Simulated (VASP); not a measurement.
# As: single point with PBE

Crystal: As.

```
CELL_PARAMETERS angstrom
2.71098 0.00000 0.00000
0.00000 2.71098 0.00000
0.00000 0.00000 2.71098
ATOMIC_POSITIONS crystal
As 0.00000 0.00000 0.00000
```

This cell differs from its parent crystal: volume scaled by 0.98.

```yaml
Program: VASP 6.6.1
Task: single point
Functional: PBE
Potentials_or_basis: VASP PAW PBE potentials, release 64 (As)
Cutoff: 520 eV
k_mesh: 13 × 13 × 13
Occupations: fermi-dirac, width 0.03 eV
Spin: no spin polarisation
```

| Item | Value |
| --- | --- |
| Pressure | 1.9 GPa |

Levels at points of the mesh, in eV from the Fermi level:
```
           k point  band 1  band 2  band 3  band 4  band 5
(0.00, 0.00, 0.00)  -15.01    4.03    4.03    4.03    8.39
```

Run time: 6.8 s on 1 thread of AMD EPYC 7R43 64-Core Processor (Zen 3) (shared host), peak memory 0.09 GiB.
